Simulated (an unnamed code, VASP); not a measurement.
Al2O3 in VASP and in the unnamed code

Contents of INCAR:

```
SYSTEM = Al2O3
  ALGO = Normal
  EDIFF = 1E-6
  EDIFFG = -0.04
  ENCUT = 600
  GGA = PE
  IBRION = 2
  ISIF = 3
  ISMEAR = 0
  LASPH = .True.
  LCHARG = .False.
  LREAL = .False.
  LWAVE = .False.
  NELM = 60
  NSW = 90
  PREC = Accurate
  SIGMA = 0.1
```

KPOINTS

```
k-points
0
Gamma
  8 8 8
  0 0 0
```

File POSCAR:

```
Al2O3
1.0
   -1.2995750900      1.8503544200      4.0375648700
    1.2995750900     -1.8503544200      4.0375648700
    1.2995750900      1.8503544200     -4.0375648700
Al O
2 3
Direct
    0.6623618800      0.6623618800      0.0000000000
    0.3376381200      0.3376381200      0.0000000000
    0.5000000000      0.0000000000      0.5000000000
    0.1764433500      0.6764433500      0.5000000000
    0.8235566500      0.3235566500      0.5000000000
```

Input for the unnamed code:

```yaml
crystal:
  lattice:
    - [-1.29957509, 1.85035442, 4.03756487]
    - [1.29957509, -1.85035442, 4.03756487]
    - [1.29957509, 1.85035442, -4.03756487]
  atoms:
    - { symbol: Al, position: [0.66236188, 0.66236188, 0.0] }
    - { symbol: Al, position: [0.33763812, 0.33763812, 0.0] }
    - { symbol: O, position: [0.5, 0.0, 0.5] }
    - { symbol: O, position: [0.17644335, 0.67644335, 0.5] }
    - { symbol: O, position: [0.82355665, 0.32355665, 0.5] }
basis:
  ecutwfc: 420
kpoints:
  mp_grid: { grid: [8, 8, 8] }
hamiltonian:
  xc: pbe
scf:
  occupations: { method: gaussian, width: 0.1 }
  lower_state_search: "off"
output:
  forces: true
  stress: true
  eigenvalues: true
relax:
  adjacent_minimum: "off"
  f_tol: 0.04
  max_steps: 70
  cell: { stress_tol: 0.4 }
```

Alike in both runs: task relaxation of cell and atoms; functional PBE; k mesh 8 × 8 × 8; occupations gaussian, width 0.1 eV; no spin polarisation.

```csv
,VASP,unnamed code
version,VASP 6.6.1,unnamed code
potentials or method,"VASP PAW PBE potentials, release 64 (Al, O), cutoff 600 eV","scalar-relativistic, plane waves, PAW"
valence electrons in the cell,24,24
```

VASP gave:

```
gap on the k mesh at the Fermi level, each at its own relaxed structure (eV) : 5.19
relaxed volume (Å³/atom)                                                     : 9.21
relaxed cell length with the largest relative difference (Å)                 : 4.984
```

Question: Estimate the unnamed code's values.

Answer: gap on the k mesh at the Fermi level, each at its own relaxed structure (eV): 5.20; relaxed volume (Å³/atom): 9.20; relaxed cell length with the largest relative difference (Å): 4.982.

Noted on VASP's run: the volume moved by over 15 %.

Cost of the runs:

|  | VASP | unnamed code |
| --- | --- | --- |
| wall time | not given | 25 s |
| run on | 1 core | 1 thread |
| processor | Intel Xeon 6975P-C | Intel Xeon Platinum 8488C (Sapphire Rapids) |
| launch command | `mpirun -np 1 vasp_std > vasp.out` | `dft run input.yaml --threads 1 --pin off --max-ram 2560MiB --backend cpu --events-out ev --progress --plain --runs-dir out` |

Each time is that of a single run on a host shared with other jobs, which can slow it. The unnamed code's time covers its whole relaxation, of 9 steps. The unnamed code was a development build.
